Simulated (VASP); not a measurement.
Wanted: the native input for a VASP 6.6.1 run.

```
Task                    : single point
Functional              : PBE
Potentials or basis     : VASP PAW PBE potentials, release 64 (Mg, Mn_pv, In_d)
Cutoff                  : 520 eV
k mesh                  : 8 × 8 × 5
Occupations             : fermi-dirac, width 0.1 eV
Spin                    : no spin polarisation
Dipole correction       : no
k mesh for the DOS      : 12 × 12 × 8
Occupations for the DOS : tetrahedron
Further INCAR settings  : ALGO = Normal; EDIFF = 1e-07; NBANDS = 37
```

Crystal: MgMnIn.

```
Mg Mn In
1.0
     4.17366    0.00000    0.00000
     0.00000    4.17366    0.00000
     0.00000    0.00000    6.89818
Mg Mn In
2 2 2
Direct
  0.00000 0.50000 0.16500
  0.50000 0.00000 0.83500
  0.00000 0.00000 0.00000
  0.50000 0.50000 0.00000
  0.00000 0.50000 0.74200
  0.50000 0.00000 0.25800
```

The input as run:

POSCAR

```
MgMnIn
1.0
    4.1736650000      0.0000000000      0.0000000000
    0.0000000000      4.1736650000      0.0000000000
    0.0000000000      0.0000000000      6.8981840000
Mg Mn In
2 2 2
Direct
    0.0000000000      0.5000000000      0.1650000000
    0.5000000000      0.0000000000      0.8350000000
    0.0000000000      0.0000000000      0.0000000000
    0.5000000000      0.5000000000      0.0000000000
    0.0000000000      0.5000000000      0.7420000000
    0.5000000000      0.0000000000      0.2580000000
```

INCAR.step1

```
SYSTEM = MgMnIn
ALGO     = Normal         ! electronic algorithm
EDIFF    = 1E-7           ! SCF threshold, eV
ENCUT    = 520            ! plane-wave cutoff, eV
GGA      = PE             ! functional
ISIF     = 2              ! what is computed and relaxed
ISMEAR   = -1             ! smearing method
LASPH    = .True.         ! aspherical terms in the spheres
LCHARG   = .True.         ! write CHGCAR
LMAXMIX  = 4              ! l up to which the mixer works
LREAL    = .False.        ! projectors in reciprocal space
LWAVE    = .False.        ! write WAVECAR
NBANDS   = 37             ! bands
NELM     = 60             ! most SCF steps
PREC     = Accurate       ! precision mode
SIGMA    = 0.1            ! smearing width, eV
```

KPOINTS.step1

```
k-points
0
Gamma
  8 8 5
  0 0 0
```

INCAR.step2

```
SYSTEM = MgMnIn
ALGO     = Normal         ! electronic algorithm
EDIFF    = 1E-7           ! SCF threshold, eV
ENCUT    = 520            ! plane-wave cutoff, eV
GGA      = PE             ! functional
ICHARG   = 11             ! starting density
ISIF     = 2              ! what is computed and relaxed
ISMEAR   = -5             ! smearing method
LASPH    = .True.         ! aspherical terms in the spheres
LCHARG   = .False.        ! write CHGCAR
LMAXMIX  = 4              ! l up to which the mixer works
LORBIT   = 11             ! projections on sites
LREAL    = .False.        ! projectors in reciprocal space
LWAVE    = .False.        ! write WAVECAR
NBANDS   = 37             ! bands
NEDOS    = 1001           ! points of the DOS
NELM     = 60             ! most SCF steps
PREC     = Accurate       ! precision mode
SIGMA    = 0.1            ! smearing width, eV
```

KPOINTS.step2

```
k-points
0
Gamma
  12 12 8
  0 0 0
```

Potentials or basis: VASP PAW PBE potentials, release 64 (Mg, Mn_pv, In_d).

Command:

```bash
$ cat potpaw_PBE.64/Mg/POTCAR potpaw_PBE.64/Mn_pv/POTCAR potpaw_PBE.64/In_d/POTCAR > POTCAR
$ cp INCAR.step1 INCAR
$ cp KPOINTS.step1 KPOINTS
$ mpirun -np 1 vasp_std > vasp.out
$ cp INCAR.step2 INCAR
$ cp KPOINTS.step2 KPOINTS
$ mpirun -np 1 vasp_std > vasp.out
```

Results of the run:

```
Valence electrons inside the program's atomic spheres : Mg 0.53; Mn 11.90; In 11.47
```

Caveat: the run has no spin polarisation.

It took 9.4 min on 1 thread of Intel(R) Xeon(R) Processor (Emerald Rapids), on a shared host, peak memory 0.63 GiB.
